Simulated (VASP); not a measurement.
AcB: single point with r2SCAN

AcB:

```
Ac B
1.0
     0.00000    2.95737    2.95737
     2.95737    0.00000    2.95737
     2.95737    2.95737    0.00000
Ac B
1 1
Direct
  0.50000 0.50000 0.50000
  0.00000 0.00000 0.00000
```

```yaml
Program: VASP 6.6.1
Task: single point
Functional: r2SCAN
Potentials_or_basis: VASP PAW PBE potentials, release 64 (Ac, B)
Cutoff: 520 eV
k_mesh: 10 × 10 × 10
Occupations: gaussian, width 0.05 eV
Spin: no spin polarisation
```

* Pressure: 0.0 GPa
* Band gap on the k mesh: zero (bands 7 and 8 overlap by 2.03 eV)

Levels at points of the mesh, in eV from the Fermi level:
```csv
k point,band 3,band 4,band 5,band 6,band 7,band 8,band 9,band 10,band 11,band 12
"(0.00, 0.00, 0.00)",-14.44,-14.44,-7.21,1.07,1.07,1.07,2.41,2.41,2.41,4.19
"(0.50, 0.00, 0.00)",-14.53,-14.53,-4.38,-2.85,-0.97,-0.97,4.10,5.52,5.52,5.94
"(0.50, 0.50, 0.00)",-14.81,-14.81,-6.46,-0.06,0.76,1.16,1.16,5.98,6.06,6.12
```

It took 5.2 min on 1 thread of AMD EPYC 7R43 64-Core Processor (Zen 3), with other jobs on the host, peak memory 0.18 GiB.

Caveat: the PAW data sets were made with another functional, which shifts forces and pressure a little; spin-orbit coupling is left out, which moves the levels of the heavy elements.
